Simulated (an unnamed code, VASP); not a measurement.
# WSe2: VASP beside the unnamed code

```xyz
6
Lattice="3.2790 0.0000 0.0000 -1.6395 2.8397 0.0000 0.0000 0.0000 12.7879" Properties=species:S:1:pos:R:3 pbc="T T T"
W    -0.2800    2.7331    3.1970
W     1.6395    0.9466    9.5909
Se    0.0000    1.8931    7.9066
Se    1.6395    0.9466    1.5126
Se    0.0000    1.8931   11.2753
Se    1.6395    0.9466    4.8813
```

Alike in both runs: task single point; functional PBE; dispersion D3(BJ); k mesh 9 × 9 × 2; occupations gaussian, width 0.05 eV; no spin polarisation.

|  | VASP | unnamed code |
| --- | --- | --- |
| version | VASP 6.6.1 | unnamed code |
| potentials or method | VASP PAW PBE potentials, release 64 (W_sv, Se) | scalar-relativistic, plane waves, PAW |
| plane-wave cutoff (eV) | 520 | 420 |
| valence electrons in the cell | 52 | 92 |

|  | VASP | unnamed code | unnamed code less VASP |
| --- | --- | --- | --- |
| gap on the k mesh at the Fermi level (eV) | none | none | - |
| pressure (GPa) | 23.1 | 22.8 | -0.34 |
| traceless stress, the component that is largest in VASP (GPa) | 23.78 | 23.68 | -0.106 |
| rms of the force components (eV/Å) | 5.480 | 5.462 | -0.0187 |

Atom by atom the forces differ by 0.026 eV/Å (rms over components). A gap of «none» marks a metal or a gap that the smearing closes. VASP's potentials hold 52 valence electrons a cell and the unnamed code's 92, so a difference there can come from the potentials and not from the codes.

Spin-orbit coupling is off throughout.

Cost of the runs:

|  | VASP | unnamed code |
| --- | --- | --- |
| wall time | not given | 76 s |
| run on | 1 core | 2 threads |
| processor | Intel Xeon 6975P-C (Granite Rapids) | Arm Neoverse N1 |
| launch command | `mpirun -np 1 vasp_std > vasp.out` | `dft run input.yaml --threads 2 --pin off --max-ram 4096MiB --backend cpu --events-out ev --progress --plain --runs-dir out` |

Each run was timed once on a host shared with other jobs, which can slow it. A time includes anything else that the run computed. The unnamed code was a development build. These times show the scale of the cost.
